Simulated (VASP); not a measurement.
# Na3LaO3 (Pm-3m) in VASP: notebook

The runs below take Na3LaO3 through single point, with PBE.

Everything below comes from runs of VASP 6.6.1. Logs are shortened: lines on timing, memory, paths and dates and some standing lists are left out, and cuts for length are marked.

## 1. The cell of the first run

Symmetry: Pm-3m, No. 221, cubic system. Conventional cell: a = 5.026 Å, b = 5.026 Å, c = 5.026 Å, α = 90.00°, β = 90.00°, γ = 90.00°. Na (site symmetry 4/mmm) has 2 La at 2.51 Å and 4 O at 2.51 Å within 3.3 Å. Within 3.3 Å of La (site symmetry m-3m) lie 6 Na at 2.51 Å. Within 3.3 Å of O (site symmetry 4/mmm) lie 4 Na at 2.51 Å.

The cell was generated, and may not be a known phase.

## 2. Single point, PBE

File INCAR:

```
SYSTEM = Na3LaO3
ALGO = Normal
EDIFF = 1E-6
ENCUT = 600
GGA = PE
GGA_COMPAT = .False.
ISIF = 2
ISMEAR = 0
LASPH = .True.
LCHARG = .False.
LMAXMIX = 6
LREAL = .False.
LWAVE = .False.
NBANDS = 34
NELM = 200
PREC = Accurate
SIGMA = 0.15
```

File KPOINTS:

```
k-points
0
Gamma
  3 3 3
  0 0 0
```

File POSCAR:

```
Na3LaO3
1.0
    5.0259404848      0.0000000000      0.0000000000
    0.0000000000      5.0259404848      0.0000000000
    0.0000000000      0.0000000000      5.0259404848
Na La O
3 1 3
Direct
    0.0000000000      0.5000000000      0.5000000000
    0.5000000000      0.0000000000      0.5000000000
    0.5000000000      0.5000000000      0.0000000000
    0.5000000000      0.5000000000      0.5000000000
    0.5000000000      0.0000000000      0.0000000000
    0.0000000000      0.5000000000      0.0000000000
    0.0000000000      0.0000000000      0.5000000000
```

Potentials or basis: VASP PAW PBE potentials, release 64 (Na_pv, La, O).

Command:

```
$ cat potpaw_PBE.64/Na_pv/POTCAR potpaw_PBE.64/La/POTCAR potpaw_PBE.64/O/POTCAR > POTCAR
$ mpirun -np 1 vasp_std > vasp.out
```

OUTCAR:

```text
SYSTEM = Na3LaO3
   EDIFF = 1E-6
   ENCUT = 600
   GGA = PE
   ISIF = 2
   ISMEAR = 0
   LASPH = .True.
   LREAL = .False.
   NELM = 200
   PREC = Accurate

 ion  position               nearest neighbor table
   1  0.000  0.500  0.500-   4 2.51   4 2.51
   2  0.500  0.000  0.500-   4 2.51   4 2.51
   3  0.500  0.500  0.000-   4 2.51   4 2.51
   4  0.500  0.500  0.500-   1 2.51   2 2.51   3 2.51   3 2.51   2 2.51   1 2.51
   5  0.500  0.000  0.000-
   6  0.000  0.500  0.000-
   7  0.000  0.000  0.500-

  LATTYP: Found a simple cubic cell.
 ALAT       =     5.0259404848

  Lattice vectors:

 A1 = (   5.0259404848,   0.0000000000,   0.0000000000)
 A2 = (   0.0000000000,   5.0259404848,   0.0000000000)
 A3 = (   0.0000000000,   0.0000000000,   5.0259404848)

Analysis of symmetry for initial positions (statically):
=====================================================================
 Subroutine PRICEL returns:
 Original cell was already a primitive cell.

 Routine SETGRP: Setting up the symmetry group for a
 simple cubic supercell.

 Subroutine GETGRP returns: Found 48 space group operations
 (whereof 48 operations were pure point group operations)
 out of a pool of 48 trial point group operations.

The static configuration has the point symmetry O_h .

Analysis of symmetry for dynamics (positions and initial velocities):
=====================================================================
 Subroutine PRICEL returns:
 Original cell was already a primitive cell.

 Routine SETGRP: Setting up the symmetry group for a
 simple cubic supercell.

 Subroutine GETGRP returns: Found 48 space group operations
 (whereof 48 operations were pure point group operations)
 out of a pool of 48 trial point group operations.

The dynamic configuration has the point symmetry O_h .

 Subroutine INISYM returns: Found 48 space group operations
 (whereof 48 operations are pure point group operations),
 and found     1 'primitive' translations

----------------------------------------------------------------------------------------

                                     Primitive cell

  volume of cell :     126.9556

  direct lattice vectors                    reciprocal lattice vectors
     5.025940485  0.000000000  0.000000000     0.198967736  0.000000000  0.000000000
     0.000000000  5.025940485  0.000000000     0.000000000  0.198967736  0.000000000
     0.000000000  0.000000000  5.025940485     0.000000000  0.000000000  0.198967736

  length of vectors
[... 76 lines left out ...]
   NFREE  =      0    steps in history (QN), initial steepest desc. (CG)
   ISIF   =      2    stress and relaxation
   ISYM   =      2    0-nonsym 1-usesym 2-fastsym
   POTIM  = 0.5000    time-step for ionic-motion
   TEBEG  =    0.0;   TEEND  =   0.0 temperature during run
   PSTRESS=    0.0 pullay stress
   NELECT =      50.0000    total number of electrons
   NUPDOWN=      -1.0000    fix difference up-down
   EMIN   =  10.00;   EMAX   =-10.00  energy-range for DOS
   EFERMI =   0.00;   METHOD = LEGACY
   ISMEAR =     0;   SIGMA  =   0.15  broadening in eV -4-tet -1-fermi 0-gaus
   EFERMI_NEDOS =   21; number of points for ismear=-14 and -15
   IALGO  =     38    algorithm
   IMIX   =      4    mixing-type and parameters
     AMIX     =   0.40;   BMIX     =  1.00
     AMIX_MAG =   1.60;   BMIX_MAG =  1.00
  volume/ion in A,a.u.               =      18.14       122.39
  Fermi-wavevector in a.u.,A,eV,Ry     =   1.199999  2.267669 19.592351  1.439997
  Thomas-Fermi vector in A             =   2.335847
   LORBIT       =      0    0 simple, 1 ext, 2 COOP (PROOUT), +10 PAW based schemes
   GGA     = PE    functional components
   LHFCALC =     F    Hartree Fock is set to
   AEXX    =    0.0000 exact exchange contribution
   IVDW    =     0    specifies the selected vdW correction
   LEPSILON=     F    determine dielectric tensor
   LRPA    =     F    only Hartree local field effects (RPA)
 non-spin polarized calculation
 Gauss-broadening in eV      SIGMA  =   0.15
  energy-cutoff  :      600.00
  volume of cell :      126.96
 maximum number of plane-waves:      4254
   NGX = 21   NGY = 21   NGZ = 21

 number of electron      49.9999947 magnetization

 Free energy of the ion-electron system (eV)
  ---------------------------------------------------
  ext. energy  EPLUGINS =         0.00000000
  ---------------------------------------------------
  free energy    TOTEN  =       -19.67395133 eV

  energy without entropy =      -19.59730048  energy(sigma->0) =      -19.63562591

 E-fermi :   2.5405     XC(G=0):  -8.8046

 val. band max:        2.4363104646   @ k =   0.0000   0.0000   0.0000
 cond. band min:       2.6932346218   @ k =   0.0000   0.0000   0.0000
 fundamental gap:      0.2569241572
 Fermi energy:         2.5405485447

 k-point     1 :       0.0000    0.0000    0.0000
  band No.  band energies     occupation
      1     -32.5310      2.00000
      2     -23.2000      2.00000
      3     -23.2000      2.00000
      4     -23.2000      2.00000
      5     -22.2896      2.00000
      6     -22.2896      2.00000
[... 137 lines left out ...]
     33       3.0788      0.00000
     34       3.1450      0.00000

------------------------ aborting loop because EDIFF is reached ----------------------------------------

  FORCE on cell =-STRESS in cart. coord.  units (eV):
  Direction    XX          YY          ZZ          XY          YZ          ZX
  --------------------------------------------------------------------------------------
  -------------------------------------------------------------------------------------
  Total        0.6760526      0.6760526      0.6760526     -0.0000000      0.0000000      0.0000000
  in kB        8.5317680      8.5317680      8.5317680     -0.0000000      0.0000000      0.0000000
  external PRESSURE =       8.5317680 kB  Pullay stress =       0.0000000 kB

 VOLUME and BASIS-vectors are now :
 -----------------------------------------------------------------------------
  energy-cutoff  :      600.00
  volume of cell :      126.96
      direct lattice vectors                 reciprocal lattice vectors
     5.025940485  0.000000000  0.000000000     0.198967736  0.000000000  0.000000000
     0.000000000  5.025940485  0.000000000     0.000000000  0.198967736  0.000000000
     0.000000000  0.000000000  5.025940485     0.000000000  0.000000000  0.198967736

 POSITION                                       TOTAL-FORCE (eV/Angst)
 -----------------------------------------------------------------------------------
      0.00000      2.51297      2.51297         0.000000      0.000000      0.000000
      2.51297      0.00000      2.51297         0.000000      0.000000      0.000000
      2.51297      2.51297      0.00000         0.000000      0.000000      0.000000
      2.51297      2.51297      2.51297         0.000000      0.000000      0.000000
      2.51297      0.00000      0.00000         0.000000      0.000000      0.000000
      0.00000      2.51297      0.00000         0.000000      0.000000      0.000000
      0.00000      0.00000      2.51297         0.000000      0.000000      0.000000
 -----------------------------------------------------------------------------------
    total drift:                               -0.000000      0.000000     -0.000000

  FREE ENERGIE OF THE ION-ELECTRON SYSTEM (eV)
  ---------------------------------------------------
  free  energy   TOTEN  =       -19.6739513337 eV

  energy  without entropy=      -19.5973004827  energy(sigma->0) =      -19.63562591
```

stdout:

```text
POSCAR found type information on POSCAR NaLaO
 POSCAR found :  3 types and       7 ions
 scaLAPACK will be used
 LDA part: xc-table for (Slater+PW92), standard interpolation
 POSCAR, INCAR and KPOINTS ok, starting setup
 FFT: planning ... GRIDC
 FFT: planning ... GRID_SOFT
 FFT: planning ... GRID
 WAVECAR not read
 entering main loop
```

It took 2.6 min on 1 thread of Intel Xeon 8481C, shared host; peak memory 0.26 GiB.

What came out:

* Free energy: -19.6740 eV
* Pressure: 0.9 GPa
* Band gap on the k mesh: zero (filled and empty bands touch)

Levels at points of the mesh, in eV from the Fermi level:
```csv
k point,band 23,band 24,band 25,band 26,band 27,band 28
"(0.00, 0.00, 0.00)",-0.22,-0.22,-0.22,-0.10,-0.10,0.15
```

Caveat: the k points lie up to 0.42 Å⁻¹ apart; semilocal functionals underestimate gaps, and a narrow one can read as zero; spin-orbit coupling is left out, which moves the levels of the heavy elements.

(Part 1 of 2 ends here.)

The gap in the log of VASP goes by the Fermi energy; the results here count the filled bands.